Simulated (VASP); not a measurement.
Here is a VASP 6.6.1 calculation.

The input INCAR:

```
PREC     = Accurate       # precision mode
ENCUT    = 520            # plane-wave cutoff, eV
EDIFF    = 1E-6           # SCF threshold, eV
ISMEAR   = -1             # smearing method
SIGMA    = 0.1            # smearing width, eV
LREAL    = F              # projectors in reciprocal space
LASPH    = T              # aspherical terms in the spheres
NELM     = 80             # most SCF steps
ALGO     = Normal         # electronic algorithm
ISIF     = 2              # what is computed and relaxed
LWAVE    = F              # write WAVECAR
LCHARG   = F              # write CHGCAR
GGA      = PE             # functional
NBANDS   = 24             # bands
```

File KPOINTS:

```
regular mesh
0
Gamma
  17 17 5
```

POSCAR

```
Fe
1.0
    2.4510253733      0.0000000000      0.0000000000
   -1.2255126867      2.1226502386      0.0000000000
    0.0000000000      0.0000000000      7.8893909116
Fe
4
Direct
    1.0000000000      1.0000000000      0.0000000000
    0.0000000000      0.0000000000      0.5000000000
    0.3333333333      0.6666666667      0.2500000000
    0.6666666667      0.3333333333      0.7500000000
```

Potentials or basis: VASP PAW PBE potentials, release 64 (Fe).

Command:

```sh
$ cat potpaw_PBE.64/Fe/POTCAR > POTCAR
$ mpirun -np 1 vasp_std > vasp.out
```

(1) Estimate the pressure.

(2) What does it give for the band gap on the k mesh?

Answers

(1) -0.7 GPa.

(2) zero (band 16 reaches 7.72 eV, above the bottom of band 17 at 6.02 eV).

Caveat: the run has no spin polarisation.

The PBE single point behind this (4 atoms in its input) needed 38 s (wall time) on one MPI rank of Intel Xeon 6975P-C (Granite Rapids). The host was shared with other jobs.
